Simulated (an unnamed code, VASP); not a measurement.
# GaN in VASP and in the unnamed code

```
Ga N
1.0
     4.59288    0.04966    0.10761
    -0.04966   -4.39192    0.01179
    -0.10761    0.01179   -4.31910
Ga N
4 4
Direct
  0.01339 0.48169 0.49932
  0.50036 0.97591 0.50563
  0.48413 0.49325 0.01039
  0.99182 0.01394 0.99899
  0.72682 0.76572 0.72295
  0.25404 0.26649 0.74849
  0.27739 0.75637 0.25033
  0.75204 0.24662 0.26389
```

Change from the starting cell: all atoms moved at random (sigma 0.06 Å a component), cell strained at random (sigma 0.05).

Alike in both runs: task single point; functional PBE; k mesh 6 × 6 × 6; occupations gaussian, width 0.05 eV; no spin polarisation.

|  | VASP | unnamed code |
| --- | --- | --- |
| version | VASP 6.6.1 | unnamed code |
| potentials or method | VASP PAW PBE potentials, release 64 (Ga_d, N), cutoff 520 eV | scalar-relativistic, plane waves, PAW |
| valence electrons in the cell | 72 | 72 |

The unnamed code gave:

* gap on the k mesh at the Fermi level (eV): 1.77
* least direct gap on the mesh (eV): 1.77
* pressure (GPa): 24.2
* traceless stress, the component that is largest in VASP (GPa): -21.45
* rms of the force components (eV/Å): 2.552

**Question.** What did VASP give for the same quantities?

**Answer.** gap on the k mesh at the Fermi level (eV): 1.78; least direct gap on the mesh (eV): 1.78; pressure (GPa): 24.0; traceless stress, the component that is largest in VASP (GPa): -21.06; rms of the force components (eV/Å): 2.500.

Atom by atom the forces differ by 0.054 eV/Å (rms over components). With one functional, cell and mesh, what is left measures potentials, basis and numerics.

Cost of the runs:

- unnamed code: 22 s of wall time on 2 threads of an Arm Neoverse V1, started by `dft run input.yaml --threads 2 --pin off --max-ram 5120MiB --backend cpu --events-out ev --progress --plain --runs-dir out`.

Each run was timed once on a shared host, so it is rough. A time includes anything else that the run computed. The unnamed code was a development build. These times show the scale of the cost.
